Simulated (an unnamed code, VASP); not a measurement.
## Two plane-wave programs on FeNi

File INCAR:

```
SYSTEM = FeNi
  ALGO = Fast
  EDIFF = 1E-6
  ENCUT = 520
  GGA = PS
  ISIF = 2
  ISMEAR = 0
  ISPIN = 2
  LASPH = .True.
  LCHARG = .False.
  LMAXMIX = 4
  LORBIT = 11
  LREAL = .False.
  LWAVE = .False.
  MAGMOM = 2.97 0.78
  NBANDS = 20
  NELM = 150
  PREC = Accurate
  SIGMA = 0.15
```

The input KPOINTS:

```
k-points
0
Gamma
  20 20 14
  0 0 0
```

POSCAR

```
FeNi
1.0
    2.5677029425      0.0000000000      0.0000000000
    0.0000000000      2.5677029425      0.0000000000
    0.0000000000      0.0000000000      3.4858316077
Fe Ni
1 1
Direct
    0.0000000000      0.0000000000      0.0000000000
    0.5000000000      0.5000000000      0.5000000000
```

Input for the unnamed code:

```yaml
crystal:
  lattice:
    - [2.5677029425, 0.0, 0.0]
    - [0.0, 2.5677029425, 0.0]
    - [0.0, 0.0, 3.4858316077]
  atoms:
    - { symbol: Fe, position: [0.0, 0.0, 0.0], spin: 2.97 }
    - { symbol: Ni, position: [0.5, 0.5, 0.5], spin: 0.78 }
basis:
  ecutwfc: 420
kpoints:
  mp_grid: { grid: [20, 20, 14] }
hamiltonian:
  xc: pbesol
scf:
  occupations: { method: gaussian, width: 0.15 }
output:
  forces: true
  stress: true
  eigenvalues: true
  populations: true
  write_density: true
  write_potential: true
  elf: true
  volumetric_format: npy
magnetization:
  spin_polarized: true
```

Alike in both runs: task single point; functional PBEsol; k mesh 20 × 20 × 14; occupations gaussian, width 0.15 eV; collinear spin.

|  | VASP | unnamed code |
| --- | --- | --- |
| version | VASP 6.6.1 | unnamed code |
| potentials or method | VASP PAW PBE potentials, release 64 (Fe, Ni) | scalar-relativistic, plane waves, PAW |
| plane-wave cutoff (eV) | 520 | 420 |
| valence electrons in the cell | 18 | 34 |

```csv
,VASP,unnamed code,unnamed code less VASP
gap on the k mesh at the Fermi level (eV),none,none,-
pressure (GPa),-11.3,-11.5,-0.16
"traceless stress, the component that is largest in VASP (GPa)",3.90,3.90,-0.003
net moment per atom (μB),1.66,1.66,+0.005
size of the moment on the site where the two differ most (μB),0.65,0.72,+0.064
```

VASP's potentials were made for PBE, not for PBEsol. Site moments also hang on the region over which each program counts them. A gap of «none» marks a metal or a gap that the smearing closes. With one functional, cell and mesh, what is left measures potentials, basis and numerics. VASP's potentials hold 18 valence electrons a cell and the unnamed code's 34, so a difference there can come from the potentials and not from the codes.

Cost of the runs:

- unnamed code: 51 s of wall time on 1 thread of an Arm Neoverse V2, started by `dft run input.yaml --threads 1 --pin off --max-ram 2560MiB --backend cpu --events-out ev --progress --plain --runs-dir out`.

Each time is that of a single run on a host shared with other jobs, which can slow it. A time includes anything else that the run computed. The unnamed code was a development build. These times show the scale of the cost.
